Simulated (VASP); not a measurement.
# TiB2 (Fd-3m) in VASP: relaxation of cell and atoms with PBE

Aim: the relaxation of cell and atoms of TiB2 with PBE.

All numbers are computed with VASP 6.6.1; they aren't measurements. Logs are shortened: lines on timing, memory, paths and dates and some standing lists are left out, and cuts for length are marked.

## (1) The cell of the first run

The structure is cubic, space group Fd-3m (No. 227). Conventional cell: a = 6.520 Å, b = 6.520 Å, c = 6.520 Å, α = 90.00°, β = 90.00°, γ = 90.00°. Within 1.9 Å of Ti (site symmetry -43m) lie 4 B at 1.41 Å. B (site symmetry -3m) has 2 Ti at 1.41 Å within 1.9 Å.

The cell was generated, and may not be a known phase.

## (2) Relaxation of cell and atoms, PBE

Input file INCAR:

```
SYSTEM = TiB2
PREC = Accurate
ENCUT = 1230
EDIFF = 1E-7
ISMEAR = 0
SIGMA = 0.1
LREAL = .FALSE.
LASPH = .TRUE.
NELM = 120
ALGO = Normal
ISIF = 3
LWAVE = .FALSE.
LCHARG = .FALSE.
GGA = PE
IBRION = 2
NSW = 90
EDIFFG = -0.04
GGA_COMPAT = .FALSE.
NELMIN = 4
```

Input file KPOINTS:

```
regular mesh
0
G
  4 4 4
  0 0 0
```

Input file POSCAR:

```
TiB2
1.0
    0.0000000000      3.2600973100      3.2600973100
    3.2600973100      0.0000000000      3.2600973100
    3.2600973100      3.2600973100      0.0000000000
Ti B
2 4
Direct
    0.7500000000      0.7500000000      0.7500000000
    0.5000000000      0.5000000000      0.5000000000
    0.6250000000      0.6250000000      0.6250000000
    0.6250000000      0.6250000000      0.1250000000
    0.6250000000      0.1250000000      0.6250000000
    0.1250000000      0.6250000000      0.6250000000
```

Potentials or basis: VASP PAW PBE potentials, release 64 (Ti_sv, B_h).

On the command line:

```console
$ cat potpaw_PBE.64/Ti_sv/POTCAR potpaw_PBE.64/B_h/POTCAR > POTCAR
$ mpirun -np 1 vasp_std > vasp.out
```

OUTCAR:

```text
SYSTEM = TiB2
   PREC = Accurate
   ENCUT = 1230
   EDIFF = 1E-7
   ISMEAR = 0
   LREAL = .FALSE.
   LASPH = .TRUE.
   NELM = 120
   ISIF = 3
   GGA = PE
   IBRION = 2
   NSW = 90
   EDIFFG = -0.04
   NELMIN = 4

 ion  position               nearest neighbor table
   1  0.750  0.750  0.750-   3 1.41   4 1.41   5 1.41   6 1.41   2 2.82   2 2.82   2 2.82   2 2.82

   2  0.500  0.500  0.500-   3 1.41   4 1.41   5 1.41   6 1.41   1 2.82   1 2.82   1 2.82   1 2.82

   3  0.625  0.625  0.625-   1 1.41   2 1.41
   4  0.625  0.625  0.125-   1 1.41   2 1.41
   5  0.625  0.125  0.625-   1 1.41   2 1.41
   6  0.125  0.625  0.625-   1 1.41   2 1.41

  LATTYP: Found a face centered cubic cell.
 ALAT       =     6.5201946200

  Lattice vectors:

 A1 = (   0.0000000000,   3.2600973100,   3.2600973100)
 A2 = (   3.2600973100,   0.0000000000,   3.2600973100)
 A3 = (   3.2600973100,   3.2600973100,   0.0000000000)

Analysis of symmetry for initial positions (statically):
=====================================================================
 Subroutine PRICEL returns:
 Original cell was already a primitive cell.

 Routine SETGRP: Setting up the symmetry group for a
 face centered cubic supercell.

 Subroutine GETGRP returns: Found 48 space group operations
 (whereof 24 operations were pure point group operations)
 out of a pool of 48 trial point group operations.

The static configuration has the point symmetry T_d .
 The point group associated with its full space group is O_h .

Analysis of symmetry for dynamics (positions and initial velocities):
=====================================================================
 Subroutine PRICEL returns:
 Original cell was already a primitive cell.

 Routine SETGRP: Setting up the symmetry group for a
 face centered cubic supercell.

 Subroutine GETGRP returns: Found 48 space group operations
 (whereof 24 operations were pure point group operations)
 out of a pool of 48 trial point group operations.

The dynamic configuration has the point symmetry T_d .
 The point group associated with its full space group is O_h .

 Subroutine INISYM returns: Found 48 space group operations
 (whereof 24 operations are pure point group operations),
 and found     1 'primitive' translations

----------------------------------------------------------------------------------------

                                     Primitive cell

  volume of cell :      69.2982

  direct lattice vectors                    reciprocal lattice vectors
     0.000000000  3.260097310  3.260097310    -0.153369655  0.153369655  0.153369655
     3.260097310  0.000000000  3.260097310     0.153369655 -0.153369655  0.153369655
     3.260097310  3.260097310  0.000000000     0.153369655  0.153369655 -0.153369655

  length of vectors
     4.610473830  4.610473830  4.610473830     0.265644035  0.265644035  0.265644035

  position of ions in fractional coordinates (direct lattice)
     0.750000000  0.750000000  0.750000000
     0.500000000  0.500000000  0.500000000
     0.625000000  0.625000000  0.625000000
     0.625000000  0.625000000  0.125000000
     0.625000000  0.125000000  0.625000000
     0.125000000  0.625000000  0.625000000

  ion indices of the primitive-cell ions
   primitive index   ion index
                 1           1
                 2           2
                 3           3
                 4           4
                 5           5
                 6           6

----------------------------------------------------------------------------------------

 KPOINTS: regular mesh

Automatic generation of k-mesh.
 Grid dimensions read from file:
 generate k-points for:    4    4    4

 Generating k-lattice:

  Cartesian coordinates                     Fractional coordinates (reciprocal lattice)
    -0.038342414  0.038342414  0.038342414     0.250000000  0.000000000  0.000000000
     0.038342414 -0.038342414  0.038342414     0.000000000  0.250000000  0.000000000
     0.038342414  0.038342414 -0.038342414     0.000000000  0.000000000  0.250000000

  Length of vectors
     0.066411009  0.066411009  0.066411009

  Shift w.r.t. Gamma in fractional coordinates (k-lattice)
     0.000000000  0.000000000  0.000000000

 Subroutine IBZKPT returns following result:
 ===========================================

 Found      8 irreducible k-points:

 Following reciprocal coordinates:
            Coordinates               Weight
  0.000000  0.000000  0.000000      1.000000
  0.250000  0.000000  0.000000      8.000000
  0.500000  0.000000  0.000000      4.000000
  0.250000  0.250000  0.000000      6.000000
  0.500000  0.250000  0.000000     24.000000
 -0.250000  0.250000  0.000000     12.000000
  0.500000  0.500000  0.000000      3.000000
 -0.250000  0.500000  0.250000      6.000000
   k-points           NKPTS =      8   k-points in BZ     NKDIM =      8   number of bands    NBANDS=     22
   number of dos      NEDOS =    301   number of ions     NIONS =      6
   total plane-waves  NPLWV = 157464
   dimension x,y,z NGX =    54 NGY =   54 NGZ =   54
   dimension x,y,z NGXF=   108 NGYF=  108 NGZF=  108
   ions per type =               2   4
   NGX,Y,Z   is equivalent  to a cutoff of  19.47, 19.47, 19.47 a.u.
   NGXF,Y,Z  is equivalent  to a cutoff of  38.94, 38.94, 38.94 a.u.
 SYSTEM =  TiB2
   PREC   = accura    normal or accurate (medium, high low for compatibility)
   ISTART =      0    job   : 0-new  1-cont  2-samecut
   ICHARG =      2    charge: 1-file 2-atom 10-const
   ISPIN  =      1    spin polarized calculation?
   LNONCOLLINEAR =      F non collinear calculations
   LSORBIT =      F    spin-orbit coupling
   LASPH  =      T    aspherical Exc in radial PAW
   ENCUT  = 1230.0 eV  90.40 Ry    9.51 a.u.  13.18 13.18 13.18*2*pi/ulx,y,z
   NELM   =    120;   NELMIN=  4; NELMDL= -5     # of ELM steps
   EDIFF  = 0.1E-06   stopping-criterion for ELM
   LREAL  =      F    real-space projection
   EDIFFG = -.4E-01   stopping-criterion for IOM
   NSW    =     90    number of steps for IOM
   IBRION =      2    ionic relax: 0-MD 1-quasi-New 2-CG
   NFREE  =      1    steps in history (QN), initial steepest desc. (CG)
   ISIF   =      3    stress and relaxation
   ISYM   =      2    0-nonsym 1-usesym 2-fastsym
   POTIM  = 0.5000    time-step for ionic-motion
   TEBEG  =    0.0;   TEEND  =   0.0 temperature during run
   PSTRESS=    0.0 pullay stress
   NELECT =      36.0000    total number of electrons
   NUPDOWN=      -1.0000    fix difference up-down
   EMIN   =  10.00;   EMAX   =-10.00  energy-range for DOS
   EFERMI =   0.00;   METHOD = LEGACY
   ISMEAR =     0;   SIGMA  =   0.10  broadening in eV -4-tet -1-fermi 0-gaus
   EFERMI_NEDOS =   21; number of points for ismear=-14 and -15
   IALGO  =     38    algorithm
   IMIX   =      4    mixing-type and parameters
     AMIX     =   0.40;   BMIX     =  1.00
     AMIX_MAG =   1.60;   BMIX_MAG =  1.00
  volume/ion in A,a.u.               =      11.55        77.94
  Fermi-wavevector in a.u.,A,eV,Ry     =   1.316038  2.486951 23.564693  1.731956
  Thomas-Fermi vector in A             =   2.446178
   LORBIT       =      0    0 simple, 1 ext, 2 COOP (PROOUT), +10 PAW based schemes
   GGA     = PE    functional components
   LHFCALC =     F    Hartree Fock is set to
   AEXX    =    0.0000 exact exchange contribution
   IVDW    =     0    specifies the selected vdW correction
   LEPSILON=     F    determine dielectric tensor
   LRPA    =     F    only Hartree local field effects (RPA)
 conjugate gradient relaxation of ions
 non-spin polarized calculation
 Gauss-broadening in eV      SIGMA  =   0.10
  energy-cutoff  :     1230.00
  volume of cell :       69.30
 maximum number of plane-waves:      6855
 NGX is ok and might be reduce to    54

--------------------------------------- Ionic step        1  -------------------------------------------

 number of electron      36.0000000 magnetization

 Free energy of the ion-electron system (eV)
  ---------------------------------------------------
  ext. energy  EPLUGINS =         0.00000000
  ---------------------------------------------------
  free energy    TOTEN  =        12.97895967 eV

  energy without entropy =       13.00061628  energy(sigma->0) =       12.98978797

 E-fermi :   3.9774     XC(G=0):  -9.9307

 val. band max:        3.9409490425   @ k =   0.5000   0.5000   0.0000
 cond. band min:       3.9876147926   @ k =  -0.2500   0.5000   0.2500
 fundamental gap:      0.0466657502
 Fermi energy:         3.9773774846

 k-point     1 :       0.0000    0.0000    0.0000
  band No.  band energies     occupation
      1     -50.7017      2.00000
      2     -50.5420      2.00000
      3     -28.0248      2.00000
      4     -28.0248      2.00000
      5     -28.0248      2.00000
      6     -27.6362      2.00000
[... 302 lines left out ...]
  FREE ENERGIE OF THE ION-ELECTRON SYSTEM (eV)
  ---------------------------------------------------
  free  energy   TOTEN  =       -25.1369010047 eV

  energy  without entropy=      -25.0568758021  energy(sigma->0) =      -25.09688840

[... ionic steps 4 to 18 ...]

--------------------------------------- Ionic step       19  -------------------------------------------

 number of electron      36.0000007 magnetization

------------------------ aborting loop because EDIFF is reached ----------------------------------------

  FORCE on cell =-STRESS in cart. coord.  units (eV):
  Direction    XX          YY          ZZ          XY          YZ          ZX
  --------------------------------------------------------------------------------------
  -------------------------------------------------------------------------------------
  Total        0.3161292      0.3161292      0.3161292     -0.0000000      0.0000000     -0.0000000
  in kB        1.9955015      1.9955015      1.9955015     -0.0000000      0.0000000     -0.0000000
  external PRESSURE =       1.9955015 kB  Pullay stress =       0.0000000 kB
[... 65 lines left out ...]
  energy  without entropy=      -25.5424791396  energy(sigma->0) =      -25.58580312

--------------------------------------- Ionic step       21  -------------------------------------------

 number of electron      36.0000009 magnetization

 Free energy of the ion-electron system (eV)
  ---------------------------------------------------
  ext. energy  EPLUGINS =         0.00000000
  ---------------------------------------------------
  free energy    TOTEN  =       -25.62981201 eV

  energy without entropy =      -25.54264895  energy(sigma->0) =      -25.58623048

 E-fermi :  -1.7787     XC(G=0):  -5.3573

 val. band max:       -1.7805972015   @ k =   0.5000   0.0000   0.0000
 cond. band min:      -1.7516622937   @ k =   0.5000   0.2500   0.0000
 fundamental gap:      0.0289349078
 Fermi energy:        -1.7786895210

 k-point     1 :       0.0000    0.0000    0.0000
  band No.  band energies     occupation
      1     -57.4424      2.00000
      2     -57.4422      2.00000
      3     -33.7333      2.00000
      4     -33.7333      2.00000
      5     -33.7333      2.00000
      6     -33.7330      2.00000
[... 222 lines left out ...]
  FREE ENERGIE OF THE ION-ELECTRON SYSTEM (eV)
  ---------------------------------------------------
  free  energy   TOTEN  =       -25.6298120054 eV

  energy  without entropy=      -25.5426489507  energy(sigma->0) =      -25.58623048

 reached required accuracy - stopping structural energy minimisation
```

It took 7.2 min on 1 thread of Intel Xeon 6975P-C (Granite Rapids), shared host; peak memory 0.43 GiB.

What came out:

* Free energy: -25.6298 eV
* Relaxed volume: 42.55 Å³/atom
* Relaxed cell: a = 7.121 Å, b = 7.121 Å, c = 7.121 Å, α = 60.00°, β = 60.00°, γ = 60.00°
* Space group after relaxing (to 0.1 Å): Fd-3m (No. 227)
* Energy gained by relaxing: 6434.8 meV/atom
* Ionic steps: 21
* Pressure after relaxing: 0.1 GPa
* Band gap on the k mesh: zero (filled and empty bands touch)

The path:
| step | energy change (eV) | largest force (eV/Å) | pressure (GPa) | volume (Å³) |
| --- | --- | --- | --- | --- |
| 1 | 0.0000 | 0.0000 | 168.90 | 69.30 |
| 2 | -38.5066 | 0.0000 | -1.47 | 277.18 |
| 3 | -38.1159 | 0.0000 | 4.58 | 217.36 |
| 4 | -38.6072 | 0.0000 | -0.21 | 258.78 |
| 5 | -38.6069 | 0.0000 | 0.24 | 253.30 |
| 6 | -38.6069 | 0.0000 | 0.24 | 253.32 |
| 7 | -38.6069 | 0.0000 | 0.24 | 253.33 |
| 8 | -38.6069 | 0.0000 | 0.24 | 253.33 |
| 9 | -38.6069 | 0.0000 | 0.24 | 253.33 |
| 10 | -38.6069 | 0.0000 | 0.24 | 253.33 |
| 11 | -38.6069 | 0.0000 | 0.24 | 253.33 |
| 12 | -38.6069 | 0.0000 | 0.24 | 253.34 |
| 13 | -38.6069 | 0.0000 | 0.24 | 253.34 |
| 14 | -38.6069 | 0.0000 | 0.24 | 253.35 |
| 15 | -38.6069 | 0.0000 | 0.24 | 253.36 |
| 16 | -38.6070 | 0.0000 | 0.23 | 253.39 |
| 17 | -38.6071 | 0.0000 | 0.23 | 253.45 |
| 18 | -38.6072 | 0.0000 | 0.22 | 253.58 |
| 19 | -38.6076 | 0.0000 | 0.20 | 253.82 |
| 20 | -38.6081 | 0.0000 | 0.15 | 254.31 |
| 21 | -38.6088 | 0.0000 | 0.07 | 255.28 |

Final structure:
```yaml
crystal:
  lattice:
    - [0.00000, 5.03496, 5.03496]
    - [5.03496, 0.00000, 5.03496]
    - [5.03496, 5.03496, 0.00000]
  atoms:
    - { symbol: Ti, position: [0.75000, 0.75000, 0.75000] }
    - { symbol: Ti, position: [0.50000, 0.50000, 0.50000] }
    - { symbol: B, position: [0.62500, 0.62500, 0.62500] }
    - { symbol: B, position: [0.62500, 0.62500, 0.12500] }
    - { symbol: B, position: [0.62500, 0.12500, 0.62500] }
    - { symbol: B, position: [0.12500, 0.62500, 0.62500] }
```

Caveat: the k points lie up to 0.27 Å⁻¹ apart in the final cell; the volume moved by over 15 % at a fixed basis, so the end points are rough.

The gap in the log of VASP goes by the Fermi energy; the results here count the filled bands.